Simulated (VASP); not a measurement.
# CoSn (P6mm) in VASP: a series of runs

The runs below take CoSn through single point, with PBEsol.

Program: VASP 6.6.1. These are calculated values, not measurements. Logs are shortened: lines on timing, memory, paths and dates and some standing lists are left out, and cuts for length are marked.

## (1) The cell of the first run

The structure is hexagonal, space group P6mm (No. 183). The conventional cell has a = 5.220 Å, b = 5.220 Å, c = 4.168 Å, α = 90.00°, β = 90.00°, γ = 120.00°. Co (site symmetry 2mm) has 6 Sn at 2.57 to 2.61 Å and 4 Co at 2.61 Å within 3.4 Å. Within 3.4 Å of Sn (site symmetry 3m) lie 6 Co at 2.57 Å and 3 Sn at 3.01 Å. Sn (site symmetry 6mm) has 6 Co at 2.61 Å within 3.4 Å.

## (2) Single point, PBEsol (atoms displaced along a vibrational mode)

INCAR reads:

```
  ALGO = Fast
  EDIFF = 1E-6
  ENCUT = 520
  GGA = PS
  ISIF = 2
  ISMEAR = 0
  LASPH = T
  LCHARG = F
  LREAL = F
  LWAVE = F
  NBANDS = 44
  NELM = 60
  PREC = Accurate
  SIGMA = 0.15
```

KPOINTS reads:

```
k-points
0
Gamma
  12 12 12
```

POSCAR reads:

```
CoSn
1.0
    5.2197158240      0.0000000000      0.0000000000
   -2.6098579120      4.5204065041      0.0000000000
    0.0000000000      0.0000000000      4.1684718855
Co Sn
3 3
Direct
    0.0000000000      0.5000000000      0.0082843556
    0.5000000000      0.5000000000      0.0082843556
    0.5000000000      0.0000000000      0.0082843556
    0.6666666667      0.3333333333      0.5082246517
    0.3333333333      0.6666666667      0.5082246517
    0.0000000000      0.0000000000     -0.0287875277
```

Potentials or basis: VASP PAW PBE potentials, release 64 (Co, Sn_d).

On the command line:

```bash
cat potpaw_PBE.64/Co/POTCAR potpaw_PBE.64/Sn_d/POTCAR > POTCAR
mpirun -np 1 vasp_std > vasp.out
```

OUTCAR:

```text
EDIFF = 1E-6
   ENCUT = 520
   GGA = PS
   ISIF = 2
   ISMEAR = 0
   LASPH = T
   LREAL = F
   NELM = 60
   PREC = Accurate

 ion  position               nearest neighbor table
   1  0.000  0.500  0.008-   4 2.57   5 2.57   4 2.57   5 2.57   3 2.61   3 2.61   2 2.61   2 2.61
                             6 2.61   6 2.61
   2  0.500  0.500  0.008-   4 2.57   5 2.57   4 2.57   5 2.57   3 2.61   3 2.61   1 2.61   1 2.61
                             6 2.61   6 2.61
   3  0.500  0.000  0.008-   4 2.57   5 2.57   4 2.57   5 2.57   1 2.61   2 2.61   2 2.61   1 2.61
                             6 2.61   6 2.61
   4  0.667  0.333  0.508-   3 2.57   1 2.57   2 2.57   3 2.57   1 2.57   2 2.57   5 3.01   5 3.01
                             5 3.01   6 3.58   6 3.58   6 3.58   6 3.75   6 3.75   6 3.75
   5  0.333  0.667  0.508-   3 2.57   1 2.57   2 2.57   3 2.57   1 2.57   2 2.57   4 3.01   4 3.01
                             4 3.01   6 3.58   6 3.58   6 3.58   6 3.75   6 3.75   6 3.75
   6  0.000  0.000  0.971-   1 2.61   2 2.61   1 2.61   2 2.61   3 2.61   3 2.61   5 3.58   4 3.58
                             5 3.58   4 3.58   5 3.58   4 3.58   4 3.75   5 3.75   4 3.75   5 3.75

  LATTYP: Found a hexagonal cell.
 ALAT       =     5.2197158240
 C/A-ratio  =     0.7986013082

  Lattice vectors:

 A1 = (   5.2197158240,   0.0000000000,   0.0000000000)
 A2 = (  -2.6098579120,   4.5204065041,   0.0000000000)
 A3 = (   0.0000000000,   0.0000000000,   4.1684718855)

Analysis of symmetry for initial positions (statically):
=====================================================================
 Subroutine PRICEL returns:
 Original cell was already a primitive cell.

 Routine SETGRP: Setting up the symmetry group for a
 hexagonal supercell.

 Subroutine GETGRP returns: Found 12 space group operations
 (whereof 12 operations were pure point group operations)
 out of a pool of 24 trial point group operations.

The static configuration has the point symmetry C_6v.

Analysis of symmetry for dynamics (positions and initial velocities):
=====================================================================
 Subroutine PRICEL returns:
 Original cell was already a primitive cell.

 Routine SETGRP: Setting up the symmetry group for a
 hexagonal supercell.

 Subroutine GETGRP returns: Found 12 space group operations
 (whereof 12 operations were pure point group operations)
 out of a pool of 24 trial point group operations.

The dynamic configuration has the point symmetry C_6v.

 Subroutine INISYM returns: Found 12 space group operations
 (whereof 12 operations are pure point group operations),
 and found     1 'primitive' translations

----------------------------------------------------------------------------------------
[... 111 lines left out ...]
   PSTRESS=    0.0 pullay stress
   NELECT =      69.0000    total number of electrons
   NUPDOWN=      -1.0000    fix difference up-down
   EMIN   =  10.00;   EMAX   =-10.00  energy-range for DOS
   EFERMI =   0.00;   METHOD = LEGACY
   ISMEAR =     0;   SIGMA  =   0.15  broadening in eV -4-tet -1-fermi 0-gaus
   EFERMI_NEDOS =   21; number of points for ismear=-14 and -15
   IALGO  =     68    algorithm
   IMIX   =      4    mixing-type and parameters
     AMIX     =   0.40;   BMIX     =  1.00
     AMIX_MAG =   1.60;   BMIX_MAG =  1.00
  volume/ion in A,a.u.               =      16.39       110.62
  Fermi-wavevector in a.u.,A,eV,Ry     =   1.454646  2.748883 28.789877  2.115996
  Thomas-Fermi vector in A             =   2.571773
   LORBIT       =      0    0 simple, 1 ext, 2 COOP (PROOUT), +10 PAW based schemes
   GGA     = PS    functional components
   LHFCALC =     F    Hartree Fock is set to
   AEXX    =    0.0000 exact exchange contribution
   IVDW    =     0    specifies the selected vdW correction
   LEPSILON=     F    determine dielectric tensor
   LRPA    =     F    only Hartree local field effects (RPA)
 non-spin polarized calculation
 RMM-DIIS sequential band-by-band and
 Gauss-broadening in eV      SIGMA  =   0.15
  energy-cutoff  :      520.00
  volume of cell :       98.36
 maximum number of plane-waves:      2674
 NGX is ok and might be reduce to    40
   NGX = 19   NGY = 19   NGZ = 15

 number of electron      69.0000005 magnetization

 Free energy of the ion-electron system (eV)
  ---------------------------------------------------
  ext. energy  EPLUGINS =         0.00000000
  ---------------------------------------------------
  free energy    TOTEN  =       -36.93447726 eV

  energy without entropy =      -36.89422820  energy(sigma->0) =      -36.91435273

 E-fermi :  10.2004     XC(G=0): -12.0977

 val. band max:       10.1793561141   @ k =   0.0833   0.0000   0.3333
 cond. band min:      10.2011635067   @ k =   0.0833   0.0833   0.3333
 fundamental gap:      0.0218073926
 Fermi energy:        10.2003945906

 k-point     1 :       0.0000    0.0000    0.0000
  band No.  band energies     occupation
      1     -11.1942      2.00000
      2     -11.0935      2.00000
      3     -11.0935      2.00000
      4     -11.0857      2.00000
      5     -11.0857      2.00000
      6     -11.0040      2.00000
[... 1117 lines left out ...]
     43      14.8983      0.00000
     44      16.3539      0.00000

 [... further k-points ...]

------------------------ aborting loop because EDIFF is reached ----------------------------------------

  FORCE on cell =-STRESS in cart. coord.  units (eV):
  Direction    XX          YY          ZZ          XY          YZ          ZX
  --------------------------------------------------------------------------------------
  -------------------------------------------------------------------------------------
  Total       -0.0617387     -0.0617387     -0.0527111      0.0000000      0.0000000     -0.0000000
  in kB       -1.0056967     -1.0056967     -0.8586402      0.0000000      0.0000000     -0.0000000
  external PRESSURE =      -0.9566779 kB  Pullay stress =       0.0000000 kB

 VOLUME and BASIS-vectors are now :
 -----------------------------------------------------------------------------
  energy-cutoff  :      520.00
  volume of cell :       98.36
      direct lattice vectors                 reciprocal lattice vectors
     5.219715824  0.000000000  0.000000000     0.191581311  0.110609521  0.000000000
    -2.609857912  4.520406504  0.000000000     0.000000000  0.221219043  0.000000000
     0.000000000  0.000000000  4.168471885     0.000000000  0.000000000  0.239896064

 POSITION                                       TOTAL-FORCE (eV/Angst)
 -----------------------------------------------------------------------------------
     -1.30493      2.26020      0.03453         0.000000      0.000000     -0.082461
      1.30493      2.26020      0.03453         0.000000      0.000000     -0.082461
      2.60986      0.00000      0.03453        -0.000000     -0.000000     -0.082461
      2.60986      1.50680      2.11852         0.000000     -0.000000     -0.173458
     -0.00000      3.01360      2.11852        -0.000000      0.000000     -0.173458
      0.00000      0.00000      4.04847        -0.000000      0.000000      0.594300
 -----------------------------------------------------------------------------------
    total drift:                               -0.000000     -0.000000      0.000319

  FREE ENERGIE OF THE ION-ELECTRON SYSTEM (eV)
  ---------------------------------------------------
  free  energy   TOTEN  =       -36.9344772610 eV

  energy  without entropy=      -36.8942281995  energy(sigma->0) =      -36.91435273
```

stdout:

```text
POSCAR found type information on POSCAR CoSn
 POSCAR found :  2 types and       6 ions
 scaLAPACK will be used
 -----------------------------------------------------------------------------
|                                                                             |
|                                                                             |
|     You enforced a specific xc type in the INCAR file but a different       |
|     I HOPE YOU KNOW WHAT YOU ARE DOING!                                     |
|                                                                             |
 -----------------------------------------------------------------------------

 LDA part: xc-table for (Slater+PW92), standard interpolation
 POSCAR, INCAR and KPOINTS ok, starting setup
 FFT: planning ... GRIDC
 FFT: planning ... GRID_SOFT
 FFT: planning ... GRID
 WAVECAR not read
 entering main loop
WARNING in EDDRMM: call to ZHEGV failed, returncode =   6  3     43
```

Wall time 9.8 min (1 thread of Oxide Virtual Turin-like, shared host); peak memory 0.51 GiB.

What came out:

```yaml
Free_energy: -36.9345 eV
Pressure: -0.1 GPa
Largest_force: 0.594 eV/Å
Band_gap_on_the_k_mesh: zero (an odd number of electrons rules out a gap without spin polarisation)
```

Forces on the atoms (eV/Å):
```
Co   0.000  0.000 -0.082
Co   0.000  0.000 -0.082
Co   0.000  0.000 -0.082
Sn   0.000  0.000 -0.173
Sn   0.000  0.000 -0.173
Sn   0.000  0.000  0.594
```

Caveat: the cell differs from its parent crystal (atoms displaced along a vibrational mode); the PAW data sets were made with another functional, which shifts forces and pressure a little; spin-orbit coupling is left out, which moves the levels of the heavy elements; the run has no spin polarisation. Spin polarisation is off, so any magnetic state and its effect on volume and gap are missing.

## (3) Single point, PBEsol (atoms displaced along a vibrational mode)

INCAR reads:

```
SYSTEM = CoSn
ALGO = Fast ; EDIFF = 1E-6
ENCUT = 520 ; GGA = PS
ISIF = 2 ; ISMEAR = 0
LASPH = .TRUE. ; LCHARG = .FALSE.
LREAL = .FALSE. ; LWAVE = .FALSE.
NBANDS = 44 ; NELM = 100
PREC = Accurate ; SIGMA = 0.15
```

KPOINTS reads:

```
k-points
0
G
  12 12 12
  0 0 0
```

POSCAR reads:

```
CoSn
1.0
    5.2197158240      0.0000000000      0.0000000000
   -2.6098579120      4.5204065041      0.0000000000
    0.0000000000      0.0000000000      4.1684718855
Co Sn
3 3
Direct
    0.0000000000      0.5000000000     -0.0072488112
    0.5000000000      0.5000000000     -0.0072488112
    0.5000000000      0.0000000000     -0.0072488112
    0.6666666667      0.3333333333      0.4928034298
    0.3333333333      0.6666666667      0.4928034298
    0.0000000000      0.0000000000      0.0251890868
```

Potentials or basis: VASP PAW PBE potentials, release 64 (Co, Sn_d).

On the command line:

```bash
cat potpaw_PBE.64/Co/POTCAR potpaw_PBE.64/Sn_d/POTCAR > POTCAR
mpirun -np 1 vasp_std > vasp.out
```

Wall time 12 min (1 thread of Oxide Virtual Turin-like, shared host); peak memory 0.51 GiB.

The run converged. Its results:

```
Free energy            : -36.9453 eV
Pressure               : -0.1 GPa
Largest force          : 0.522 eV/Å
Band gap on the k mesh : zero (an odd number of electrons rules out a gap without spin polarisation)
```

Forces in eV/Å, atoms in the order of the input:
```
Co   0.000  0.000  0.073
Co   0.000  0.000  0.073
Co   0.000  0.000  0.073
Sn   0.000  0.000  0.152
Sn   0.000  0.000  0.152
Sn   0.000  0.000 -0.522
```

Levels at points of the mesh, in eV from the Fermi level:
```csv
k point,band 30,band 31,band 32,band 33,band 34,band 35,band 36,band 37,band 38,band 39
"(0.00, 0.00, 0.00)",-0.47,-0.46,-0.46,-0.43,-0.43,0.50,0.65,1.41,1.41,2.79
"(0.50, 0.00, 0.00)",-0.99,-0.68,-0.46,-0.44,0.72,1.03,1.73,1.85,2.66,3.43
"(0.00, 0.00, 0.50)",-0.99,-0.99,-0.53,-0.51,-0.51,-0.42,-0.42,-0.24,0.50,1.39
"(0.50, 0.00, 0.50)",-1.28,-1.00,-0.72,-0.52,-0.46,-0.43,-0.14,0.42,1.29,4.11
```

Caveat: the cell differs from its parent crystal (atoms displaced along a vibrational mode); the PAW data sets were made with another functional, which shifts forces and pressure a little; spin-orbit coupling is left out, which moves the levels of the heavy elements; the run has no spin polarisation. Spin polarisation is off, so any magnetic state and its effect on volume and gap are missing.

The gap in the log of VASP goes by the Fermi energy; the results here count the filled bands.